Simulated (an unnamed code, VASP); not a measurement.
**Two plane-wave programs on Ti**

```
Ti
1.0
     2.81613    0.00000    0.00000
    -0.93871    2.65508    0.00000
     0.00000    0.00000   24.19745
Ti
5
Cartesian
  0.9387 1.3275 7.6403
  0.0000 0.0000 9.7643
  0.9387 1.3275 12.0987
  0.0000 0.0000 14.4331
  0.9387 1.3275 16.5571
```

Alike in both runs: functional r2SCAN; k mesh 13 × 13 × 1; occupations gaussian, width 0.1 eV; no spin polarisation.

The unnamed code relaxed the structure, and its values are those at the end. VASP's run is a single point on that final structure, the one shown.

|  | VASP | unnamed code |
| --- | --- | --- |
| version | VASP 6.6.1 | unnamed code |
| potentials or method | VASP PAW PBE potentials, release 64 (Ti_sv) | scalar-relativistic, plane waves, PAW |
| plane-wave cutoff (eV) | 520 | 500 |
| valence electrons in the cell | 60 | 60 |

The unnamed code gave:

| Item | Value |
| --- | --- |
| gap on the k mesh at the Fermi level (eV) | none |
| rms of the force components (eV/Å) | 0.003 |

Task: Which values does VASP return?

Result: gap on the k mesh at the Fermi level (eV): none; rms of the force components (eV/Å): 0.015.

VASP's potentials were made for PBE, not for r2SCAN. A gap of «none» marks a metal or a gap that the smearing closes. The unnamed code's warnings: xc potential rough in thin density.

Time and hardware:

|  | unnamed code | VASP |
| --- | --- | --- |
| wall time | 9.4 min | not given |
| run on | 1 thread | 1 core |
| processor | Intel Xeon at 2.5 GHz (Skylake/Cascade Lake) | Intel Xeon Platinum 8488C (Sapphire Rapids) |
| launch command | `dft run input.yaml --threads 1 --pin off --max-ram 2560MiB --backend cpu --events-out ev --progress --plain --runs-dir out` | `mpirun -np 1 vasp_std > vasp.out` |

Each run was timed once on a shared host, so it is rough. The unnamed code's time covers its whole relaxation, of 4 steps. The unnamed code was a development build.
